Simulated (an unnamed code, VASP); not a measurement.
SiGe in VASP and in the unnamed code

```xyz
4
Lattice="3.9064 0.0000 0.0000 -1.9532 3.3831 0.0000 0.0000 0.0000 6.4478" Properties=species:S:1:pos:R:3 pbc="T T T"
Ge    0.0000    2.2554    0.0026
Ge    1.9532    1.1277    3.2265
Si    0.0000    2.2554    2.4154
Si    1.9532    1.1277    5.6393
```

Alike in both runs: task single point; functional r2SCAN; k mesh 12 × 12 × 4; no spin polarisation.

|  | VASP | unnamed code |
| --- | --- | --- |
| version | VASP 6.6.1 | unnamed code |
| potentials or method | VASP PAW PBE potentials, release 64 (Ge_d, Si) | plane waves, PAW |
| plane-wave cutoff (eV) | 520 | 500 |
| occupations | gaussian, width 0.01 eV | fixed |
| valence electrons in the cell | 36 | 36 |

|  | VASP | unnamed code | unnamed code less VASP |
| --- | --- | --- | --- |
| gap on the k mesh at the Fermi level (eV) | 0.66 | 0.66 | 0.000 |
| pressure (GPa) | -0.1 | 0.0 | +0.05 |
| traceless stress, the component that is largest in VASP (GPa) | 0.16 | 0.16 | -0.005 |
| rms of the force components (eV/Å) | 0.007 | 0.004 | -0.0028 |

VASP's potentials were made for PBE, not for r2SCAN. Atom by atom the forces differ by 0.003 eV/Å (rms over components).

Time and hardware:

- unnamed code: 13 s of wall time on 2 threads of an Arm Neoverse V2, started by `dft run input.yaml --threads 2 --pin off --max-ram 2211MiB --backend cpu --events-out ev --progress --plain --runs-dir out`.

Each run was timed once on a shared host, so it is rough. A time includes anything else that the run computed. The unnamed code was a development build.
